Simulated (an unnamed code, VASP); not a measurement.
Two plane-wave programs on FeO

Contents of INCAR:

```
SYSTEM = FeO
  PREC = Accurate
  ENCUT = 600
  EDIFF = 1E-6
  ISMEAR = 0
  SIGMA = 0.15
  LREAL = .False.
  LASPH = .True.
  NELM = 200
  ALGO = Normal
  ISIF = 2
  LWAVE = .False.
  LCHARG = .False.
  ISPIN = 2
  MAGMOM = 3.79 0.35
  LORBIT = 11
  LMAXMIX = 4
  GGA = PE
  NBANDS = 18
  GGA_COMPAT = .False.
```

KPOINTS

```
Automatic mesh
0
Gamma
  20 20 20
  0 0 0
```

Contents of POSCAR:

```
FeO
1.0
    0.0000000000      2.3278320000      2.1554000000
    2.3278320000      0.0000000000      2.1554000000
    2.3278320000      2.3278320000      0.0000000000
Fe O
1 1
Direct
    0.0000000000      0.0000000000      0.0000000000
    0.5000000000      0.5000000000      0.5000000000
```

Input for the unnamed code:

```yaml
crystal:
  lattice:
    - [0.0, 2.327832, 2.1554]
    - [2.327832, 0.0, 2.1554]
    - [2.327832, 2.327832, 0.0]
  atoms:
    - { symbol: Fe, position: [0.0, 0.0, 0.0], spin: 3.79 }
    - { symbol: O, position: [0.5, 0.5, 0.5], spin: 0.35 }
basis:
  ecutwfc: 420
kpoints:
  mp_grid: { grid: [20, 20, 20] }
hamiltonian:
  xc: pbe
scf:
  occupations: { method: gaussian, width: 0.15 }
output:
  forces: true
  stress: true
  eigenvalues: true
  populations: true
magnetization:
  spin_polarized: true
```

Change from the starting cell: strain +0.080 along x and y, +0.000 along z, atoms carried along.

Alike in both runs: task single point; functional PBE; k mesh 20 × 20 × 20; occupations gaussian, width 0.15 eV; collinear spin.

|  | VASP | unnamed code |
| --- | --- | --- |
| version | VASP 6.6.1 | unnamed code |
| potentials or method | VASP PAW PBE potentials, release 64 (Fe, O) | scalar-relativistic, plane waves, PAW |
| plane-wave cutoff (eV) | 600 | 420 |
| valence electrons in the cell | 14 | 22 |

|  | VASP | unnamed code | unnamed code less VASP |
| --- | --- | --- | --- |
| gap on the k mesh at the Fermi level (eV) | none | none | - |
| pressure (GPa) | -19.2 | -18.8 | +0.32 |
| traceless stress, the component that is largest in VASP (GPa) | -0.48 | -0.64 | -0.161 |
| net moment per atom (μB) | 2.00 | 2.00 | +0.001 |
| size of the moment on the site where the two differ most (μB) | 3.63 | 3.45 | -0.181 |

Site moments also hang on the region over which each program counts them. A gap of «none» marks a metal or a gap that the smearing closes. VASP's potentials hold 14 valence electrons a cell and the unnamed code's 22, so a difference there can come from the potentials and not from the codes.

Cost of the runs:

|  | unnamed code | VASP |
| --- | --- | --- |
| wall time | 48 s | not given |
| run on | 1 thread | 1 core |
| processor | Arm Neoverse V1 | Intel Xeon 6975P-C (Granite Rapids) |
| launch command | `dft run input.yaml --threads 1 --pin off --max-ram 2560MiB --backend cpu --events-out ev --progress --plain --runs-dir out` | `mpirun -np 1 vasp_std > vasp.out` |

Each time is that of a single run on a host shared with other jobs, which can slow it. A time includes anything else that the run computed. The unnamed code was a development build. These times show the scale of the cost.
